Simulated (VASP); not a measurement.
Write the native input for VASP 6.6.1 that does the following.

```
Task                   : relaxation of cell and atoms
Functional             : PBE
Potentials or basis    : VASP PAW PBE potentials, release 64 (Bi_d, S)
Cutoff                 : 600 eV
k mesh                 : 3 × 3 × 4
Occupations            : gaussian, width 0.1 eV
Spin                   : no spin polarisation
Dipole correction      : no
Further INCAR settings : ALGO = Normal; EDIFF = 1e-06; IBRION = 2; EDIFFG = -0.04; NSW = 90; ISIF = 3
```

The structure of Bi3S5 lies in POSCAR:

```
Bi3S5
1.0
    7.6916768700      0.0000000000      0.0000000000
   -3.8458384400      6.6611875700      0.0000000000
    0.0000000000      0.0000000000      4.2739203000
Bi S
3 5
Direct
    0.6453004900      0.0000000000      0.5000000000
    0.0000000000      0.6453004900      0.5000000000
    0.3546995100      0.3546995100      0.5000000000
    0.2293146400      0.0000000000      0.0000000000
    0.0000000000      0.2293146400      0.0000000000
    0.7706853600      0.7706853600      0.0000000000
    0.3333333300      0.6666666700      0.0000000000
    0.6666666700      0.3333333300      0.0000000000
```

The cell was generated, and may not be a known phase.

These files were run (other wordings do the same):

INCAR

```
  PREC = Accurate
  ENCUT = 600
  EDIFF = 1E-6
  ISMEAR = 0
  SIGMA = 0.1
  LREAL = F
  LASPH = T
  NELM = 60
  ALGO = Normal
  ISIF = 3
  LWAVE = F
  LCHARG = F
  GGA = PE
  IBRION = 2
  NSW = 90
  EDIFFG = -0.04
```

KPOINTS

```
Automatic mesh
0
Gamma
  3 3 4
```

Potentials or basis: VASP PAW PBE potentials, release 64 (Bi_d, S).

Command:

```bash
$ cat potpaw_PBE.64/Bi_d/POTCAR potpaw_PBE.64/S/POTCAR > POTCAR
$ mpirun -np 1 vasp_std > vasp.out
```

Results of the run:

The relaxed volume is 23.19 Å³/atom and the relaxed cell is a = 7.722 Å, b = 7.722 Å, c = 3.593 Å, α = 90.00°, β = 90.00°, γ = 120.00°. The space group after relaxing (to 0.1 Å) is P-62m (No. 189) and the energy gained by relaxing is 289.0 meV/atom. The ionic steps are 13. The pressure after relaxing is 0.1 GPa and the largest force after relaxing is 0.028 eV/Å. The band gap on the k mesh is zero (an odd number of electrons rules out a gap without spin polarisation).

Caveat: the k points lie up to 0.44 Å⁻¹ apart in the final cell, too coarse for converged energies and pressures of a metal; the volume moved by over 15 % at a fixed basis, so the end points are rough; spin-orbit coupling is left out, which moves the levels of the heavy elements; an odd number of electrons without spin polarisation forces a metal; a magnetic or distorted state may lie lower.

Wall time 37 min on 1 thread of Intel Xeon 8259CL (shared host), peak memory 0.47 GiB.
